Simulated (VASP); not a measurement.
A run of VASP 6.6.1 is set up as follows.

Contents of INCAR:

```
  PREC = Accurate
  ENCUT = 600
  EDIFF = 1E-7
  ISMEAR = 0
  SIGMA = 0.1
  LREAL = F
  LASPH = T
  NELM = 200
  ALGO = Normal
  ISIF = 4
  LWAVE = F
  LCHARG = F
  GGA = PE
  IBRION = 2
  NSW = 50
  EDIFFG = -0.01
  GGA_COMPAT = F
  NELMIN = 4
  LMAXMIX = 6
```

KPOINTS

```
regular mesh
0
Gamma
  10 10 8
```

POSCAR

```
PrScO
1.0
    3.6811531134      0.0000000000      0.0000000000
    0.0000000000      3.6811531134      0.0000000000
    0.0000000000      0.0000000000      4.1794317199
Pr Sc O
1 1 1
Direct
    0.0000000000      0.0000000000      0.5000000000
    0.5000000000      0.5000000000      0.0000000000
    0.5000000000      0.5000000000      0.5000000000
```

Potentials or basis: VASP PAW PBE potentials, release 64 (Pr_3, Sc_sv, O), 4f in core.

The run is started by

```console
$ cat potpaw_PBE.64/Pr_3/POTCAR potpaw_PBE.64/Sc_sv/POTCAR potpaw_PBE.64/O/POTCAR > POTCAR
$ mpirun -np 1 vasp_std > vasp.out
```

(1) Estimate the band gap on the k mesh.

## Answers

(1) zero (bands 14 and 15 overlap by 1.53 eV).

Caveat: spin-orbit coupling is left out, which moves the levels of the heavy elements; the 4f electrons are frozen in the core, so they carry no moment and show no levels; the run has no spin polarisation.

The PBE cell relaxation behind this (3 atoms in its input) took 2.6 min of wall time on one MPI rank of AMD EPYC 9R14 (Zen 4). The host was shared with other jobs.
